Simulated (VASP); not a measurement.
# VCrC2 in VASP: notebook

VCrC2 is run at these levels: PBE; tasks: single point.

All numbers are computed with VASP 6.6.1; they aren't measurements. Logs are shortened: lines on timing, memory, paths and dates and some standing lists are left out, and cuts for length are marked.

### Step 1. The cell of the first run

It takes space group C2/m (No. 12, monoclinic). Conventional cell: a = 5.060 Å, b = 2.980 Å, c = 5.031 Å, α = 90.00°, β = 109.59°, γ = 90.00°. Cr (site symmetry 2/m) has 6 C at 2.05 to 2.07 Å within 2.7 Å. V (site symmetry 2/m) has 6 C at 2.07 to 2.09 Å within 2.7 Å. C (site symmetry m) has 3 Cr at 2.05 to 2.07 Å and 3 V at 2.07 to 2.09 Å within 2.7 Å.

### Step 2. Single point, PBE, collinear spin, ferromagnetic start

Contents of INCAR:

```
PREC     = Accurate       # precision mode
ENCUT    = 600            # plane-wave cutoff, eV
EDIFF    = 1E-6           # SCF threshold, eV
ISMEAR   = -1             # smearing method
SIGMA    = 0.05           # smearing width, eV
LREAL    = F              # projectors in reciprocal space
LASPH    = T              # aspherical terms in the spheres
NELM     = 200            # most SCF steps
ALGO     = Normal         # electronic algorithm
ISIF     = 2              # what is computed and relaxed
LWAVE    = F              # write WAVECAR
LCHARG   = T              # write CHGCAR
ISPIN    = 2              # spin polarisation
MAGMOM   = 3 2 0 0        # initial moments
LORBIT   = 11             # projections on sites
LMAXMIX  = 4              # l up to which the mixer works
GGA      = PE             # functional
LELF     = T              # ELF
LVHAR    = T            
NBANDS   = 28             # bands
GGA_COMPAT= F
```

Contents of KPOINTS:

```
Automatic mesh
0
Gamma
  8 8 8
```

Contents of POSCAR:

```
VCrC2
1.0
    1.4898446833      0.8432963029      4.7393853233
   -1.4898446833      0.8432963029      4.7393853233
    0.0000000000     -1.6865926058      4.7393853233
Cr V C
1 1 2
Direct
    0.5000000000      0.5000000000      0.5000000000
    0.0000000000      0.0000000000      0.0000000000
    0.2484645633      0.2484645633      0.2494904088
    0.7515354367      0.7515354367      0.7505095912
```

Potentials or basis: VASP PAW PBE potentials, release 64 (Cr_pv, V_sv, C).

The run is started by

```bash
$ cat potpaw_PBE.64/Cr_pv/POTCAR potpaw_PBE.64/V_sv/POTCAR potpaw_PBE.64/C/POTCAR > POTCAR
$ mpirun -np 1 vasp_std > vasp.out
```

OUTCAR:

```text
PREC = Accurate
   ENCUT = 600
   EDIFF = 1E-6
   ISMEAR = -1
   LREAL = F
   LASPH = T
   NELM = 200
   ISIF = 2
   ISPIN = 2
   LORBIT = 11
   GGA = PE

 ion  position               nearest neighbor table
   1  0.500  0.500  0.500-   3 2.05   4 2.05   3 2.07   3 2.07   4 2.07   4 2.07   2 2.91   2 2.91
                             2 2.92   2 2.92   2 2.92   2 2.92
   2  0.000  0.000  0.000-   4 2.07   3 2.07   4 2.09   4 2.09   3 2.09   3 2.09   1 2.91   1 2.91
                             1 2.92   1 2.92   1 2.92   1 2.92
   3  0.248  0.248  0.249-   1 2.05   2 2.07   1 2.07   1 2.07   2 2.09   2 2.09
   4  0.752  0.752  0.751-   1 2.05   2 2.07   1 2.07   1 2.07   2 2.09   2 2.09

  LATTYP: Found a base centered monoclinic cell.
 ALAT       =     5.0597778174
 B/A-ratio  =     0.5888972746
 C/A-ratio  =     0.9942222123
 COS(beta)  =    -0.3352704548

  Lattice vectors:

 A1 = (   1.4898446833,   2.5298889087,   0.0000000000)
 A2 = (  -1.4898446833,   2.5298889087,   0.0000000000)
 A3 = (   0.0000000000,  -1.6865926058,   4.7393853233)

Analysis of symmetry for initial positions (statically):
=====================================================================
 Subroutine PRICEL returns:
 Original cell was already a primitive cell.

 Routine SETGRP: Setting up the symmetry group for a
 base centered monoclinic supercell.

 Subroutine GETGRP returns: Found  4 space group operations
 (whereof  4 operations were pure point group operations)
 out of a pool of  4 trial point group operations.

The static configuration has the point symmetry C_2h.

Analysis of symmetry for dynamics (positions and initial velocities):
=====================================================================
 Subroutine PRICEL returns:
 Original cell was already a primitive cell.

 Routine SETGRP: Setting up the symmetry group for a
 base centered monoclinic supercell.

 Subroutine GETGRP returns: Found  4 space group operations
 (whereof  4 operations were pure point group operations)
 out of a pool of  4 trial point group operations.

The dynamic configuration has the point symmetry C_2h.

Analysis of structural, dynamic, and magnetic symmetry:
=====================================================================
 Subroutine PRICEL returns:
 Original cell was already a primitive cell.

 Routine SETGRP: Setting up the symmetry group for a
 base centered monoclinic supercell.

 Subroutine GETGRP returns: Found  4 space group operations
 (whereof  4 operations were pure point group operations)
 out of a pool of  4 trial point group operations.

The overall configuration has the point symmetry C_2h.

[... 131 lines left out ...]
   LEPSILON=     F    determine dielectric tensor
   LRPA    =     F    only Hartree local field effects (RPA)
 spin polarized calculation
  energy-cutoff  :      600.00
  volume of cell :       35.73
 maximum number of plane-waves:      1209
   NGX = 21   NGY = 21   NGZ = 21

 number of electron      32.9999996 magnetization       0.0033072

 number of electron      32.9999996 magnetization      -0.0002014

 Free energy of the ion-electron system (eV)
  ---------------------------------------------------
  ext. energy  EPLUGINS =         0.00000000
  ---------------------------------------------------
  free energy    TOTEN  =       -37.43338302 eV

  energy without entropy =      -37.40792651  energy(sigma->0) =      -37.42065477

 E-fermi :  10.8170     XC(G=0): -13.4574

 val. band max:       10.8123541854   @ k =   0.3750   0.3750   0.5000
 cond. band min:      10.8193459600   @ k =   0.5000   0.2500   0.1250
 fundamental gap:      0.0069917746
 Fermi energy:        10.8169689558

 spin component 1

 k-point     1 :       0.0000    0.0000    0.0000
  band No.  band energies     occupation
      1     -54.1953      1.00000
      2     -32.9825      1.00000
      3     -32.9299      1.00000
      4     -32.9250      1.00000
      5     -28.1212      1.00000
      6     -27.8791      1.00000
[... 733 lines left out ...]
     27      21.6351      0.00000
     28      23.0707      0.00000

 [... further k-points ...]

 spin component 2

 k-point     1 :       0.0000    0.0000    0.0000
  band No.  band energies     occupation
      1     -54.1955      1.00000
      2     -32.9829      1.00000
      3     -32.9301      1.00000
      4     -32.9251      1.00000
      5     -28.1213      1.00000
      6     -27.8792      1.00000
[... 733 lines left out ...]
     27      21.6351      0.00000
     28      23.0708      0.00000

 [... further k-points ...]

------------------------ aborting loop because EDIFF is reached ----------------------------------------

  FORCE on cell =-STRESS in cart. coord.  units (eV):
  Direction    XX          YY          ZZ          XY          YZ          ZX
  --------------------------------------------------------------------------------------
  -------------------------------------------------------------------------------------
  Total       -2.9092356     -1.3052896     -1.3549577      0.0000000     -0.0810086      0.0000000
  in kB     -130.4653007    -58.5359952    -60.7633727      0.0000000     -3.6328499      0.0000000
  external PRESSURE =     -83.2548895 kB  Pullay stress =       0.0000000 kB

 VOLUME and BASIS-vectors are now :
 -----------------------------------------------------------------------------
  energy-cutoff  :      600.00
  volume of cell :       35.73
      direct lattice vectors                 reciprocal lattice vectors
     1.489844683  0.843296303  4.739385323     0.335605453  0.197637137  0.070332609
    -1.489844683  0.843296303  4.739385323    -0.335605453  0.197637137  0.070332609
     0.000000000 -1.686592606  4.739385323     0.000000000 -0.395274273  0.070332609

 POSITION                                       TOTAL-FORCE (eV/Angst)
 -----------------------------------------------------------------------------------
      0.00000      0.00000      7.10908         0.000000     -0.000000     -0.000000
      0.00000      0.00000      0.00000         0.000000      0.000000     -0.000000
      0.00000     -0.00173      3.53757         0.000000      0.031251      0.025723
      0.00000      0.00173     10.68059         0.000000     -0.031251     -0.025723
 -----------------------------------------------------------------------------------
    total drift:                               -0.000000      0.000000      0.000000

  FREE ENERGIE OF THE ION-ELECTRON SYSTEM (eV)
  ---------------------------------------------------
  free  energy   TOTEN  =       -37.4333830214 eV

  energy  without entropy=      -37.4079265118  energy(sigma->0) =      -37.42065477

 total charge

# of ion       s       p       d       tot
------------------------------------------
    1        0.326   6.431   4.293  11.050
    2        2.259   6.313   3.151  11.722
    3        0.890   1.511   0.000   2.401
    4        0.890   1.511   0.000   2.401
--------------------------------------------------
tot          4.365  15.767   7.444  27.576

 magnetization (x)

# of ion       s       p       d       tot
------------------------------------------
    1       -0.000   0.000  -0.000  -0.000
    2        0.000   0.000  -0.000  -0.000
    3        0.000   0.000   0.000   0.000
    4        0.000   0.000   0.000   0.000
--------------------------------------------------
tot          0.000   0.000  -0.000  -0.000
```

Run time: 20 min. Hardware: 1 thread of Intel Xeon 8259CL, shared host; peak memory 0.51 GiB.

What came out:

* Free energy: -37.4334 eV
* Pressure: -8.3 GPa
* Largest force: 0.040 eV/Å
* Net moment: 0.00 μB per cell
* Valence electrons inside the program's atomic spheres: Cr 11.05; V 11.72; C 2.40

Forces in eV/Å, atoms in the order of the input:
```
Cr   0.000  0.000  0.000
V    0.000  0.000  0.000
C    0.000  0.031  0.026
C    0.000 -0.031 -0.026
```

Caveat: the cell stands under tension; an empty level that is flat over the whole mesh marks a ghost state of the potentials, not a band.

### Step 3. Single point, PBE

This run uses another cell than the first one, of 8.76 Å³/atom.

Contents of INCAR:

```
PREC = Accurate
ENCUT = 520
EDIFF = 1E-6
ISMEAR = -1
SIGMA = 0.05
LREAL = False
LASPH = True
NELM = 100
ALGO = Normal
ISIF = 2
LWAVE = False
LCHARG = False
GGA = PE
NBANDS = 24
```

Contents of KPOINTS:

```
regular mesh
0
Gamma
  11 11 11
```

Contents of POSCAR:

```
VCrC2
1.0
    1.4606320425      0.8432963029      4.7393853233
   -1.4606320425      0.8432963029      4.7393853233
    0.0000000000     -1.6865926058      4.7393853233
Cr V C
1 1 2
Direct
    0.5000000000      0.5000000000      0.5000000000
    0.0000000000      0.0000000000      0.0000000000
    0.2487590000      0.2487590000      0.2487590000
    0.7512410000      0.7512410000      0.7512410000
```

Potentials or basis: VASP PAW PBE potentials, release 64 (Cr_pv, V_sv, C).

The run is started by

```bash
$ cat potpaw_PBE.64/Cr_pv/POTCAR potpaw_PBE.64/V_sv/POTCAR potpaw_PBE.64/C/POTCAR > POTCAR
$ mpirun -np 1 vasp_std > vasp.out
```

OUTCAR:

```text
PREC = Accurate
   ENCUT = 520
   EDIFF = 1E-6
   ISMEAR = -1
   LREAL = False
   LASPH = True
   NELM = 100
   ISIF = 2
   GGA = PE

 ion  position               nearest neighbor table
   1  0.500  0.500  0.500-   3 2.05   4 2.05   3 2.05   3 2.05   4 2.05   4 2.05   2 2.91   2 2.91
                             2 2.91   2 2.91   2 2.91   2 2.91
   2  0.000  0.000  0.000-   4 2.07   3 2.07   4 2.07   4 2.07   3 2.07   3 2.07   1 2.91   1 2.91
                             1 2.91   1 2.91   1 2.91   1 2.91
   3  0.249  0.249  0.249-   1 2.05   1 2.05   1 2.05   2 2.07   2 2.07   2 2.07
   4  0.751  0.751  0.751-   1 2.05   1 2.05   1 2.05   2 2.07   2 2.07   2 2.07

  LATTYP: Found a trigonal (rhomboedric) cell.
 ALAT       =     5.0305434956
 COS(alpha) =     0.8313905832

  Lattice vectors:

 A1 = (   1.4606320425,   0.8432963029,   4.7393853233)
 A2 = (  -1.4606320425,   0.8432963029,   4.7393853233)
 A3 = (   0.0000000000,  -1.6865926058,   4.7393853233)

Analysis of symmetry for initial positions (statically):
=====================================================================
 Subroutine PRICEL returns:
 Original cell was already a primitive cell.

 Routine SETGRP: Setting up the symmetry group for a
 trigonal (rhombohedral) supercell.

 Subroutine GETGRP returns: Found 12 space group operations
 (whereof 12 operations were pure point group operations)
 out of a pool of 12 trial point group operations.

The static configuration has the point symmetry D_3d.

Analysis of symmetry for dynamics (positions and initial velocities):
=====================================================================
 Subroutine PRICEL returns:
 Original cell was already a primitive cell.

 Routine SETGRP: Setting up the symmetry group for a
 trigonal (rhombohedral) supercell.

 Subroutine GETGRP returns: Found 12 space group operations
 (whereof 12 operations were pure point group operations)
 out of a pool of 12 trial point group operations.

[... 121 lines left out ...]
   IALGO  =     38    algorithm
   IMIX   =      4    mixing-type and parameters
     AMIX     =   0.40;   BMIX     =  1.00
     AMIX_MAG =   1.60;   BMIX_MAG =  1.00
  volume/ion in A,a.u.               =       8.76        59.09
  Fermi-wavevector in a.u.,A,eV,Ry     =   1.604900  3.032822 35.044592  2.575705
  Thomas-Fermi vector in A             =   2.701332
   LORBIT       =      0    0 simple, 1 ext, 2 COOP (PROOUT), +10 PAW based schemes
   GGA     = PE    functional components
   LHFCALC =     F    Hartree Fock is set to
   AEXX    =    0.0000 exact exchange contribution
   IVDW    =     0    specifies the selected vdW correction
   LEPSILON=     F    determine dielectric tensor
   LRPA    =     F    only Hartree local field effects (RPA)
 non-spin polarized calculation
  energy-cutoff  :      520.00
  volume of cell :       35.03
 maximum number of plane-waves:       966
 NGX is ok and might be reduce to    40
   NGX = 19   NGY = 19   NGZ = 19

 number of electron      32.9999997 magnetization

 Free energy of the ion-electron system (eV)
  ---------------------------------------------------
  ext. energy  EPLUGINS =         0.00000000
  ---------------------------------------------------
  free energy    TOTEN  =       -37.46074436 eV

  energy without entropy =      -37.43230716  energy(sigma->0) =      -37.44652576

 E-fermi :  11.1122     XC(G=0): -13.5675

 val. band max:       11.1114757551   @ k =  -0.4545   0.2727   0.1818
 cond. band min:      11.1137265819   @ k =   0.4545   0.2727  -0.0000
 fundamental gap:      0.0022508268
 Fermi energy:        11.1122402118

 k-point     1 :       0.0000    0.0000    0.0000
  band No.  band energies     occupation
      1     -53.8918      2.00000
      2     -32.7157      2.00000
      3     -32.6406      2.00000
      4     -32.6406      2.00000
      5     -27.8258      2.00000
      6     -27.5624      2.00000
[... 637 lines left out ...]
     23      14.7839      0.00000
     24      15.0911      0.00000

 [... further k-points ...]

------------------------ aborting loop because EDIFF is reached ----------------------------------------

  FORCE on cell =-STRESS in cart. coord.  units (eV):
  Direction    XX          YY          ZZ          XY          YZ          ZX
  --------------------------------------------------------------------------------------
  -------------------------------------------------------------------------------------
  Total       -0.5547005     -0.5547005     -0.5786155      0.0000000      0.0000000      0.0000000
  in kB      -25.3731790    -25.3731790    -26.4670976      0.0000000      0.0000000      0.0000000
  external PRESSURE =     -25.7378185 kB  Pullay stress =       0.0000000 kB

 VOLUME and BASIS-vectors are now :
 -----------------------------------------------------------------------------
  energy-cutoff  :      520.00
  volume of cell :       35.03
      direct lattice vectors                 reciprocal lattice vectors
     1.460632042  0.843296303  4.739385323     0.342317562  0.197637137  0.070332609
    -1.460632042  0.843296303  4.739385323    -0.342317562  0.197637137  0.070332609
     0.000000000 -1.686592606  4.739385323     0.000000000 -0.395274273  0.070332609

 POSITION                                       TOTAL-FORCE (eV/Angst)
 -----------------------------------------------------------------------------------
      0.00000      0.00000      7.10908        -0.000000      0.000000     -0.000000
      0.00000      0.00000      0.00000         0.000000     -0.000000      0.000000
      0.00000      0.00000      3.53689        -0.000000     -0.000000      0.023427
      0.00000      0.00000     10.68126        -0.000000      0.000000     -0.023427
 -----------------------------------------------------------------------------------
    total drift:                                0.000000      0.000000      0.000000

  FREE ENERGIE OF THE ION-ELECTRON SYSTEM (eV)
  ---------------------------------------------------
  free  energy   TOTEN  =       -37.4607443566 eV

  energy  without entropy=      -37.4323071579  energy(sigma->0) =      -37.44652576
```

Run time: 3 min. Hardware: 1 thread of Intel Xeon 6975P-C (Granite Rapids), shared host; peak memory 0.32 GiB.

What came out:

```yaml
Free_energy: -37.4607 eV
Pressure: -2.6 GPa
Largest_force: 0.023 eV/Å
Band_gap_on_the_k_mesh: zero (an odd number of electrons rules out a gap without spin polarisation)
```

Forces on the atoms (eV/Å):
```
Cr   0.000  0.000  0.000
V    0.000  0.000  0.000
C    0.000  0.000  0.023
C    0.000  0.000 -0.023
```

Stress tensor (GPa, compression positive):
```
-2.54  0.00  0.00
 0.00 -2.54  0.00
 0.00  0.00 -2.65
```

Levels at points of the mesh, in eV from the Fermi level:
| k point | band 13 | band 14 | band 15 | band 16 | band 17 | band 18 | band 19 | band 20 | band 21 | band 22 |
| --- | --- | --- | --- | --- | --- | --- | --- | --- | --- | --- |
| (0.00, 0.00, 0.00) | -1.46 | -1.46 | -1.38 | -0.53 | -0.53 | 0.70 | 0.70 | 0.92 | 0.92 | 0.99 |

Caveat: the run has no spin polarisation.

### Step 4. Single point, PBE, collinear spin, ferromagnetic start

This run uses another cell than the first one, of 8.76 Å³/atom.

Contents of INCAR:

```
PREC = Accurate ; ENCUT = 520
EDIFF = 1E-6 ; ISMEAR = -1
SIGMA = 0.05 ; LREAL = F
LASPH = T ; NELM = 150
ALGO = Normal ; ISIF = 2
LWAVE = F ; LCHARG = F
ISPIN = 2 ; MAGMOM = 3 2 0 0
LORBIT = 11 ; LMAXMIX = 4
GGA = PE ; NBANDS = 28
```

Contents of KPOINTS:

```
Automatic mesh
0
Gamma
  11 11 11
```

POSCAR is that of step 3.

The run is started by

```bash
$ cat potpaw_PBE.64/Cr_pv/POTCAR potpaw_PBE.64/V_sv/POTCAR potpaw_PBE.64/C/POTCAR > POTCAR
$ mpirun -np 1 vasp_std > vasp.out
```

Run time: 21 min. Hardware: 1 thread of Intel Xeon 6975P-C (Granite Rapids), shared host; peak memory 0.48 GiB.

Results (log left out):

```
Free energy                                           : -37.4615 eV
Pressure                                              : -1.8 GPa
Largest force                                         : 0.006 eV/Å
Net moment                                            : 0.41 μB per cell
Site moments                                          : Cr +0.43; V +0.02; C -0.02 μB
Valence electrons inside the program's atomic spheres : Cr 11.10; V 11.77; C 2.42
```

Forces on the atoms (eV/Å):
```
Cr   0.000  0.000  0.000
V    0.000  0.000  0.000
C    0.000  0.000 -0.006
C    0.000  0.000  0.006
```

Stress tensor (GPa, compression positive):
```
-1.49  0.00  0.00
 0.00 -1.49  0.00
 0.00  0.00 -2.42
```

Levels at points of the mesh, in eV from the Fermi level:
Spin up:
```tsv
k point	band 13	band 14	band 15	band 16	band 17	band 18	band 19	band 20	band 21	band 22
(0.00, 0.00, 0.00)	-1.57	-1.57	-1.51	-0.59	-0.59	0.64	0.64	0.94	0.94	1.02
```
Spin down:
| k point | band 14 | band 15 | band 16 | band 17 | band 18 | band 19 |
| --- | --- | --- | --- | --- | --- | --- |
| (0.00, 0.00, 0.00) | -1.31 | -1.23 | -0.42 | -0.42 | 0.80 | 0.80 |

Caveat: an empty level that is flat over the whole mesh marks a ghost state of the potentials, not a band.
